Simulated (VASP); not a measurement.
# TaSi3: single point with PBE

The system is TaSi3.

```xyz
16
Lattice="6.4981 0.1503 0.2007 0.1503 6.7111 -0.0847 0.2007 -0.0847 6.3764" Properties=species:S:1:pos:R:3 pbc="T T T"
Si    3.1522    5.0404    2.1543
Si    1.2960    2.1699    4.0694
Si    5.8361    5.5578    3.1537
Si    1.7258    1.0408    0.8554
Si    6.2475    2.2567    6.4768
Si    3.7451    2.4132    6.0335
Si    4.0202    0.5105    1.6085
Si    7.2106    7.1811    5.3464
Si    5.1993    5.5731    0.3999
Si    1.1196    5.5487    0.8391
Si    4.0184    4.4618    4.8216
Si    5.9982    1.2107    2.9976
Ta    0.7103    3.3017    1.8568
Ta    3.6005    2.5259    2.9461
Ta    1.2635    4.6088    4.5182
Ta    3.4588    0.3106    4.9390
```

```
Program             : VASP 6.6.1
Task                : single point
Functional          : PBE
Potentials or basis : VASP PAW PBE potentials, release 64 (Si, Ta_pv)
Cutoff              : 400 eV
k mesh              : 1 × 1 × 1, shifted
Occupations         : fermi-dirac, width 0.1879 eV
Spin                : no spin polarisation
```

- Pressure: -1.7 GPa
- Largest force: 2.734 eV/Å

Forces on the atoms (eV/Å):
```
Si  -0.556 -0.772  0.849
Si   0.237 -1.245 -0.395
Si  -0.065 -0.044  0.478
Si   0.592  1.057 -0.133
Si  -0.835  0.916  0.296
Si   0.558  1.202  1.300
Si  -0.365 -0.113 -0.363
Si   0.466 -2.326 -0.961
Si   0.648 -1.050 -1.362
Si   0.427  0.189 -1.492
Si   0.007  0.557 -0.251
Si  -0.108  0.743  0.470
Ta  -0.381  0.579  0.599
Ta   0.365  1.580  0.629
Ta   0.877  0.007  1.869
Ta  -1.867 -1.279 -1.534
```

Stress tensor (GPa, compression positive):
```
-4.34  0.22  4.75
 0.22  5.42  1.49
 4.75  1.49 -6.06
```

Levels at points of the mesh, in eV from the Fermi level:
| k point | band 44 | band 45 | band 46 | band 47 | band 48 | band 49 |
| --- | --- | --- | --- | --- | --- | --- |
| (0.25, 0.25, 0.25) | -0.68 | -0.46 | -0.06 | 0.14 | 0.33 | 0.53 |

It took 44 s on 1 thread of Intel(R) Xeon(R) Processor (Emerald Rapids), with other jobs on the host, peak memory 0.26 GiB.

Caveat: the k points lie up to 0.99 Å⁻¹ apart, too coarse for converged energies, forces and pressures; the atoms stand as in a frame of molecular dynamics; spin-orbit coupling is left out, which moves the levels of the heavy elements.
